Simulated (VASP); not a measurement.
# Tm3F (Fm-3m) in VASP: notebook, part 3 of 3

VASP 6.6.1. Earlier steps stand in the parts before.

**5. Single point, PBE**

This run uses another cell than the first one, of 26.35 Å³/atom.

INCAR

```
ALGO = Normal
EDIFF = 1E-6
ENCUT = 600
GGA = PE
GGA_COMPAT = False
ISIF = 2
ISMEAR = 0
LASPH = True
LCHARG = True
LELF = True
LMAXMIX = 6
LREAL = False
LVHAR = True
LWAVE = False
NBANDS = 25
NELM = 200
PREC = Accurate
SIGMA = 0.1
```

KPOINTS

```
k-points
0
Gamma
  12 12 12
```

POSCAR

```
Tm3F
1.0
    0.0000000000      3.7493852018      3.7493852018
    3.7493852018      0.0000000000      3.7493852018
    3.7493852018      3.7493852018      0.0000000000
Tm F
3 1
Direct
    0.2500000000      0.2500000000      0.2500000000
    0.7500000000      0.7500000000      0.7500000000
    0.0000000000      0.0000000000      0.0000000000
    0.5000000000      0.5000000000      0.5000000000
```

Potentials or basis: VASP PAW PBE potentials, release 64 (Tm_3, F), 4f in core.

The run is started by

```console
$ cat potpaw_PBE.64/Tm_3/POTCAR potpaw_PBE.64/F/POTCAR > POTCAR
$ mpirun -np 1 vasp_std > vasp.out
```

OUTCAR:

```text
EDIFF = 1E-6
   ENCUT = 600
   GGA = PE
   ISIF = 2
   ISMEAR = 0
   LASPH = True
   LREAL = False
   NELM = 200
   PREC = Accurate

 ion  position               nearest neighbor table
   1  0.250  0.250  0.250-   3 3.25   3 3.25   3 3.25   3 3.25   2 3.75   2 3.75   2 3.75   2 3.75
                             2 3.75   2 3.75
   2  0.750  0.750  0.750-   3 3.25   3 3.25   3 3.25   3 3.25   1 3.75   1 3.75   1 3.75   1 3.75
                             1 3.75   1 3.75
   3  0.000  0.000  0.000-   2 3.25   2 3.25   2 3.25   1 3.25   2 3.25   1 3.25   1 3.25   1 3.25

   4  0.500  0.500  0.500-

  LATTYP: Found a face centered cubic cell.
 ALAT       =     7.4987704036

  Lattice vectors:

 A1 = (   0.0000000000,   3.7493852018,   3.7493852018)
 A2 = (   3.7493852018,   0.0000000000,   3.7493852018)
 A3 = (   3.7493852018,   3.7493852018,   0.0000000000)

Analysis of symmetry for initial positions (statically):
=====================================================================
 Subroutine PRICEL returns:
 Original cell was already a primitive cell.

 Routine SETGRP: Setting up the symmetry group for a
 face centered cubic supercell.

 Subroutine GETGRP returns: Found 48 space group operations
 (whereof 48 operations were pure point group operations)
 out of a pool of 48 trial point group operations.

The static configuration has the point symmetry O_h .

Analysis of symmetry for dynamics (positions and initial velocities):
=====================================================================
 Subroutine PRICEL returns:
 Original cell was already a primitive cell.

 Routine SETGRP: Setting up the symmetry group for a
 face centered cubic supercell.

 Subroutine GETGRP returns: Found 48 space group operations
 (whereof 48 operations were pure point group operations)
 out of a pool of 48 trial point group operations.

The dynamic configuration has the point symmetry O_h .

 Subroutine INISYM returns: Found 48 space group operations
 (whereof 48 operations are pure point group operations),
 and found     1 'primitive' translations

----------------------------------------------------------------------------------------

                                     Primitive cell

  volume of cell :     105.4169

  direct lattice vectors                    reciprocal lattice vectors
     0.000000000  3.749385202  3.749385202    -0.133355196  0.133355196  0.133355196
     3.749385202  0.000000000  3.749385202     0.133355196 -0.133355196  0.133355196
     3.749385202  3.749385202  0.000000000     0.133355196  0.133355196 -0.133355196

  length of vectors
     5.302431403  5.302431403  5.302431403     0.230977976  0.230977976  0.230977976

  position of ions in fractional coordinates (direct lattice)
     0.250000000  0.250000000  0.250000000
     0.750000000  0.750000000  0.750000000
     0.000000000  0.000000000  0.000000000
     0.500000000  0.500000000  0.500000000

  ion indices of the primitive-cell ions
   primitive index   ion index
                 1           1
                 2           2
                 3           3
                 4           4

----------------------------------------------------------------------------------------

 KPOINTS: k-points

Automatic generation of k-mesh.
 Grid dimensions read from file:
 generate k-points for:   12   12   12

 Generating k-lattice:

  Cartesian coordinates                     Fractional coordinates (reciprocal lattice)
    -0.011112933  0.011112933  0.011112933     0.083333333  0.000000000  0.000000000
     0.011112933 -0.011112933  0.011112933     0.000000000  0.083333333  0.000000000
     0.011112933  0.011112933 -0.011112933     0.000000000  0.000000000  0.083333333

  Length of vectors
     0.019248165  0.019248165  0.019248165

  Shift w.r.t. Gamma in fractional coordinates (k-lattice)
     0.000000000  0.000000000  0.000000000

 Subroutine IBZKPT returns following result:
 ===========================================

 Found     72 irreducible k-points:

 Following reciprocal coordinates:
            Coordinates               Weight
  0.000000  0.000000  0.000000      1.000000
  0.083333  0.000000  0.000000      8.000000
  0.166667  0.000000  0.000000      8.000000
  0.250000  0.000000  0.000000      8.000000
  0.333333  0.000000  0.000000      8.000000
  0.416667  0.000000  0.000000      8.000000
[... 16 lines left out ...]
  0.500000  0.166667  0.000000     24.000000
 -0.416667  0.166667  0.000000     24.000000
 [... further k-points ...]
   k-points           NKPTS =     72   k-points in BZ     NKDIM =     72   number of bands    NBANDS=     25
   number of dos      NEDOS =    301   number of ions     NIONS =      4
   total plane-waves  NPLWV =  74088
   dimension x,y,z NGX =    42 NGY =   42 NGZ =   42
   dimension x,y,z NGXF=    84 NGYF=   84 NGZF=   84
   ions per type =               3   1
   NGX,Y,Z   is equivalent  to a cutoff of  13.17, 13.17, 13.17 a.u.
   NGXF,Y,Z  is equivalent  to a cutoff of  26.34, 26.34, 26.34 a.u.
 SYSTEM =  unknown system
   PREC   = accura    normal or accurate (medium, high low for compatibility)
   ISTART =      0    job   : 0-new  1-cont  2-samecut
   ICHARG =      2    charge: 1-file 2-atom 10-const
   ISPIN  =      1    spin polarized calculation?
   LNONCOLLINEAR =      F non collinear calculations
   LSORBIT =      F    spin-orbit coupling
   LASPH  =      T    aspherical Exc in radial PAW
   ENCUT  =  600.0 eV  44.10 Ry    6.64 a.u.  10.59 10.59 10.59*2*pi/ulx,y,z
   NELM   =    200;   NELMIN=  2; NELMDL= -5     # of ELM steps
   EDIFF  = 0.1E-05   stopping-criterion for ELM
   LREAL  =      F    real-space projection
   EDIFFG = 0.1E-04   stopping-criterion for IOM
   NSW    =      0    number of steps for IOM
   IBRION =     -1    ionic relax: 0-MD 1-quasi-New 2-CG
   NFREE  =      0    steps in history (QN), initial steepest desc. (CG)
   ISIF   =      2    stress and relaxation
   ISYM   =      2    0-nonsym 1-usesym 2-fastsym
   POTIM  = 0.5000    time-step for ionic-motion
   TEBEG  =    0.0;   TEEND  =   0.0 temperature during run
   PSTRESS=    0.0 pullay stress
   NELECT =      34.0000    total number of electrons
   NUPDOWN=      -1.0000    fix difference up-down
   EMIN   =  10.00;   EMAX   =-10.00  energy-range for DOS
   EFERMI =   0.00;   METHOD = LEGACY
   ISMEAR =     0;   SIGMA  =   0.10  broadening in eV -4-tet -1-fermi 0-gaus
   EFERMI_NEDOS =   21; number of points for ismear=-14 and -15
   IALGO  =     38    algorithm
   IMIX   =      4    mixing-type and parameters
     AMIX     =   0.40;   BMIX     =  1.00
     AMIX_MAG =   1.60;   BMIX_MAG =  1.00
  volume/ion in A,a.u.               =      26.35       177.85
  Fermi-wavevector in a.u.,A,eV,Ry     =   1.122702  2.121599 17.149590  1.260459
  Thomas-Fermi vector in A             =   2.259363
   LORBIT       =      0    0 simple, 1 ext, 2 COOP (PROOUT), +10 PAW based schemes
   GGA     = PE    functional components
   LHFCALC =     F    Hartree Fock is set to
   AEXX    =    0.0000 exact exchange contribution
   IVDW    =     0    specifies the selected vdW correction
   LEPSILON=     F    determine dielectric tensor
   LRPA    =     F    only Hartree local field effects (RPA)
 non-spin polarized calculation
 Gauss-broadening in eV      SIGMA  =   0.10
  energy-cutoff  :      600.00
  volume of cell :      105.42
 maximum number of plane-waves:      3545
   NGX = 21   NGY = 21   NGZ = 21

 number of electron      34.0000000 magnetization

 Free energy of the ion-electron system (eV)
  ---------------------------------------------------
  ext. energy  EPLUGINS =         0.00000000
  ---------------------------------------------------
  free energy    TOTEN  =       -15.61956728 eV

  energy without entropy =      -15.58259558  energy(sigma->0) =      -15.60108143

 E-fermi :   2.4791     XC(G=0):  -9.6192

 val. band max:        2.4756173876   @ k =  -0.4167   0.2500   0.0833
 cond. band min:       2.4808101062   @ k =   0.5000   0.1667   0.0000
 fundamental gap:      0.0051927186
 Fermi energy:         2.4791149454

 k-point     1 :       0.0000    0.0000    0.0000
  band No.  band energies     occupation
      1     -23.4229      2.00000
      2     -23.4229      2.00000
      3     -23.4229      2.00000
      4     -23.4091      2.00000
      5     -23.4091      2.00000
      6     -23.4091      2.00000
[... 661 lines left out ...]
     24       4.6902      0.00000
     25       5.1528      0.00000

 [... further k-points ...]

------------------------ aborting loop because EDIFF is reached ----------------------------------------

  FORCE on cell =-STRESS in cart. coord.  units (eV):
  Direction    XX          YY          ZZ          XY          YZ          ZX
  --------------------------------------------------------------------------------------
  -------------------------------------------------------------------------------------
  Total        0.2550813      0.2550813      0.2550813      0.0000000      0.0000000      0.0000000
  in kB        3.8768499      3.8768499      3.8768499      0.0000000      0.0000000      0.0000000
  external PRESSURE =       3.8768499 kB  Pullay stress =       0.0000000 kB

 VOLUME and BASIS-vectors are now :
 -----------------------------------------------------------------------------
  energy-cutoff  :      600.00
  volume of cell :      105.42
      direct lattice vectors                 reciprocal lattice vectors
     0.000000000  3.749385202  3.749385202    -0.133355196  0.133355196  0.133355196
     3.749385202  0.000000000  3.749385202     0.133355196 -0.133355196  0.133355196
     3.749385202  3.749385202  0.000000000     0.133355196  0.133355196 -0.133355196

 POSITION                                       TOTAL-FORCE (eV/Angst)
 -----------------------------------------------------------------------------------
      1.87469      1.87469      1.87469        -0.000000      0.000000     -0.000000
      5.62408      5.62408      5.62408         0.000000     -0.000000      0.000000
      0.00000      0.00000      0.00000        -0.000000      0.000000     -0.000000
      3.74939      3.74939      3.74939        -0.000000      0.000000     -0.000000
 -----------------------------------------------------------------------------------
    total drift:                               -0.000000     -0.000000      0.000000

  FREE ENERGIE OF THE ION-ELECTRON SYSTEM (eV)
  ---------------------------------------------------
  free  energy   TOTEN  =       -15.6195672796 eV

  energy  without entropy=      -15.5825955810  energy(sigma->0) =      -15.60108143
```

OSZICAR:

```text
N       E                     dE             d eps       ncg     rms          rms(c)
DAV:   1     0.291674219912E+03    0.29167E+03   -0.15642E+04  3632   0.144E+03
DAV:   2     0.325944181448E+02   -0.25908E+03   -0.25187E+03  4048   0.489E+02
DAV:   3    -0.127746380123E+02   -0.45369E+02   -0.42465E+02  5812   0.119E+02
DAV:   4    -0.165736971604E+02   -0.37991E+01   -0.37098E+01  5920   0.374E+01
DAV:   5    -0.166319719262E+02   -0.58275E-01   -0.57964E-01  5792   0.526E+00    0.206E+01
DAV:   6    -0.157127379239E+02    0.91923E+00   -0.50086E+00  5270   0.158E+01    0.127E+01
DAV:   7    -0.156492092080E+02    0.63529E-01   -0.11815E+00  5045   0.725E+00    0.745E+00
DAV:   8    -0.156212356421E+02    0.27974E-01   -0.21273E-01  6079   0.367E+00    0.454E-01
DAV:   9    -0.156192344335E+02    0.20012E-02   -0.30944E-02  4711   0.131E+00    0.281E-01
DAV:  10    -0.156196662730E+02   -0.43184E-03   -0.52625E-03  5711   0.484E-01    0.932E-02
DAV:  11    -0.156196695920E+02   -0.33190E-05   -0.20423E-03  5397   0.361E-01    0.809E-02
DAV:  12    -0.156195705726E+02    0.99019E-04   -0.63593E-04  5966   0.221E-01    0.238E-02
DAV:  13    -0.156195704907E+02    0.81885E-07   -0.11669E-04  5475   0.827E-02    0.153E-02
DAV:  14    -0.156195673653E+02    0.31253E-05   -0.10257E-05  4567   0.241E-02    0.547E-03
DAV:  15    -0.156195672796E+02    0.85784E-07   -0.26786E-06  3490   0.102E-02
   1 F= -.15619567E+02 E0= -.15601081E+02  d E =-.369717E-01
```

It took 3.1 min on 1 thread of Intel Xeon 6975P-C (Granite Rapids), shared host; peak memory 0.37 GiB.

What came out:

```yaml
Free_energy: -15.6196 eV
Pressure: 0.4 GPa
Band_gap_on_the_k_mesh: zero (bands 17 and 18 overlap by 0.84 eV)
```

Levels at points of the mesh, in eV from the Fermi level:
```csv
k point,band 15,band 16,band 17,band 18,band 19,band 20
"(0.00, 0.00, 0.00)",-0.95,-0.95,0.65,0.65,0.65,0.88
"(0.50, 0.00, 0.00)",-1.41,-0.12,0.05,0.05,0.78,0.78
"(0.50, 0.50, 0.00)",-1.76,-1.12,-0.39,0.47,0.57,0.57
```

Caveat: spin-orbit coupling is left out, which moves the levels of the heavy elements; the 4f electrons are frozen in the core, so they carry no moment and show no levels; the run has no spin polarisation. Spin polarisation is off, so any magnetic state and its effect on volume and gap are missing.

**6. Relaxation of cell and atoms, PBE**

This run uses another cell than the first one, of 26.12 Å³/atom.

INCAR

```
ALGO = Normal
EDIFF = 1E-7
EDIFFG = -0.01
ENCUT = 600
GGA = PE
GGA_COMPAT = F
IBRION = 2
ISIF = 3
ISMEAR = 0
LASPH = T
LCHARG = F
LMAXMIX = 6
LREAL = F
LWAVE = F
NELM = 200
NELMIN = 4
NSW = 100
PREC = Accurate
SIGMA = 0.1
```

KPOINTS is that of step 5.

POSCAR

```
Tm3F
1.0
    0.0000000000      3.7381412846      3.7381412846
    3.7381412846      0.0000000000      3.7381412846
    3.7381412846      3.7381412846      0.0000000000
Tm F
3 1
Direct
    0.2500000000      0.2500000000      0.2500000000
    0.7500000000      0.7500000000      0.7500000000
    0.0000000000      0.0000000000      0.0000000000
    0.5000000000      0.5000000000      0.5000000000
```

Potentials or basis: VASP PAW PBE potentials, release 64 (Tm_3, F), 4f in core.

The run is started by

```console
$ cat potpaw_PBE.64/Tm_3/POTCAR potpaw_PBE.64/F/POTCAR > POTCAR
$ mpirun -np 1 vasp_std > vasp.out
```

Wall time 5.7 min (1 thread of Intel Xeon 6975P-C (Granite Rapids), shared host); peak memory 0.39 GiB.

Results (log left out):

| Property | Result |
| --- | --- |
| Free energy | -15.6205 eV |
| Relaxed volume | 26.64 Å³/atom |
| Relaxed cell | a = 5.321 Å, b = 5.321 Å, c = 5.321 Å, α = 60.00°, β = 60.00°, γ = 60.00° |
| Space group after relaxing (to 0.1 Å) | Fm-3m (No. 225) |
| Energy gained by relaxing | 1.2 meV/atom |
| Ionic steps | 3 |
| Pressure after relaxing | 0.0 GPa |
| Band gap on the k mesh | zero (bands 17 and 18 overlap by 0.82 eV) |

The path:
| step | energy change (eV) | largest force (eV/Å) | pressure (GPa) | volume (Å³) |
| --- | --- | --- | --- | --- |
| 1 | 0.0000 | 0.0000 | 0.72 | 104.47 |
| 2 | -0.0045 | 0.0000 | 0.10 | 106.25 |
| 3 | -0.0046 | 0.0000 | 0.00 | 106.55 |

Final structure:
```
Tm F
1.0
     0.00000    3.76273    3.76273
     3.76273    0.00000    3.76273
     3.76273    3.76273    0.00000
Tm F
3 1
Direct
  0.25000 0.25000 0.25000
  0.75000 0.75000 0.75000
  0.00000 0.00000 0.00000
  0.50000 0.50000 0.50000
```

Levels at points of the mesh, in eV from the Fermi level:
| k point | band 15 | band 16 | band 17 | band 18 | band 19 | band 20 |
| --- | --- | --- | --- | --- | --- | --- |
| (0.00, 0.00, 0.00) | -0.93 | -0.93 | 0.63 | 0.63 | 0.63 | 0.87 |
| (0.50, 0.00, 0.00) | -1.43 | -0.12 | 0.05 | 0.05 | 0.77 | 0.77 |
| (0.50, 0.50, 0.00) | -1.75 | -1.14 | -0.39 | 0.47 | 0.57 | 0.57 |

Caveat: spin-orbit coupling is left out, which moves the levels of the heavy elements; the 4f electrons are frozen in the core, so they carry no moment and show no levels; the run has no spin polarisation.

**7. Overview**

| task | cell | k mesh | gap on the mesh (eV) | pressure (GPa) | relaxed volume (Å³/atom) |
| --- | --- | --- | --- | --- | --- |
| single point | a = 4.934 Å, angles 60.0°, 4 atoms | 4 × 4 × 4 | none | 11.4 | - |
| single point | a = 5.287 Å, angles 60.0°, 4 atoms | 4 × 4 × 4 | none | 0.5 | - |
| relaxation of cell and atoms | relaxed from a = 4.934 Å, angles 60.0°, 4 atoms | 4 × 4 × 4 | none | 0.0 | 26.52 |
| single point | a = 5.302 Å, angles 60.0°, 4 atoms | 12 × 12 × 12 | none | 0.4 | - |
| relaxation of cell and atoms | relaxed from a = 5.287 Å, angles 60.0°, 4 atoms | 12 × 12 × 12 | none | 0.0 | 26.64 |

Alike in all rows: level PBE; potentials or basis VASP PAW PBE potentials, release 64 (Tm_3, F), 4f in core; no spin polarisation; cutoff (eV) 600; smearing gaussian 0.1 eV.

Caveats: some runs use coarse meshes; spin-orbit coupling is left out, which moves the levels of the heavy elements; the 4f electrons are frozen in the core, so they carry no moment and show no levels; the run has no spin polarisation; the volume moved by over 15 % at a fixed basis, so the end points are rough (at least some runs).

Absolute energies hang on the potentials; compare differences alone.

The gap in the log of VASP goes by the Fermi energy; the results here count the filled bands.